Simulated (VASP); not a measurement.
Set up this calculation in VASP 6.6.1, as the native input.

| Item | Value |
| --- | --- |
| Task | relaxation of cell and atoms |
| Functional | PBE |
| Potentials or basis | VASP PAW PBE potentials, release 64 (Ga_d, B, As) |
| Cutoff | 600 eV |
| k mesh | 8 × 8 × 8 |
| Occupations | gaussian, width 0.02 eV |
| Spin | no spin polarisation |
| Dipole correction | no |
| Further INCAR settings | ALGO = Normal; EDIFF = 1e-06; IBRION = 2; EDIFFG = -0.01; NSW = 100; ISIF = 3 |

The structure of Ga3BAs4 lies in POSCAR:

```
Ga3BAs4
1.0
   -2.7582240656      2.7582240656      5.4741478839
    2.7582240656     -2.7582240656      5.4741478839
    2.7582240656      2.7582240656     -5.4741478839
Ga B As
3 1 4
Direct
    0.0000000000      0.0000000000      0.0000000000
    0.2500000000      0.7500000000      0.5000000000
    0.7500000000      0.2500000000      0.5000000000
    0.5000000000      0.5000000000      0.0000000000
    0.6056215404      0.6056215404      0.4406930713
    0.1649284691      0.1649284691      0.5593069287
    0.8350715309      0.3943784596      0.0000000000
    0.3943784596      0.8350715309      0.0000000000
```

These files were run (other wordings do the same):

INCAR

```
ALGO     = Normal         # electronic algorithm
EDIFF    = 1E-6           # SCF threshold, eV
EDIFFG   = -0.01          # ionic threshold
ENCUT    = 600            # plane-wave cutoff, eV
GGA      = PE             # functional
IBRION   = 2              # ionic algorithm
ISIF     = 3              # what is computed and relaxed
ISMEAR   = 0              # smearing method
KPAR     = 2            
LASPH    = T              # aspherical terms in the spheres
LCHARG   = F              # write CHGCAR
LREAL    = F              # projectors in reciprocal space
LWAVE    = F              # write WAVECAR
NELM     = 60             # most SCF steps
NSW      = 100            # ionic steps
PREC     = Accurate       # precision mode
SIGMA    = 0.02           # smearing width, eV
```

KPOINTS

```
k-points
0
Gamma
  8 8 8
```

Potentials or basis: VASP PAW PBE potentials, release 64 (Ga_d, B, As).

Command:

```sh
$ cat potpaw_PBE.64/Ga_d/POTCAR potpaw_PBE.64/B/POTCAR potpaw_PBE.64/As/POTCAR > POTCAR
$ mpirun -np 2 vasp_std > vasp.out
```

It gave:

The relaxed volume is 20.90 Å³/atom, the relaxed cell is a = 6.730 Å, b = 6.730 Å, c = 6.730 Å, α = 131.55°, β = 131.55°, γ = 70.94° and the space group after relaxing (to 0.1 Å) is I-42m (No. 121). The energy gained by relaxing is 0.1 meV/atom. The ionic steps are 3 and the pressure after relaxing is 0.1 GPa. The band gap on the k mesh is 0.65 eV.

Caveat: semilocal functionals underestimate gaps, and a narrow one can read as zero.

Wall time 8.1 min on 2 MPI ranks on Intel(R) Xeon(R) 6975P-C (Granite Rapids), with other jobs on the host, peak memory 0.67 GiB a rank.
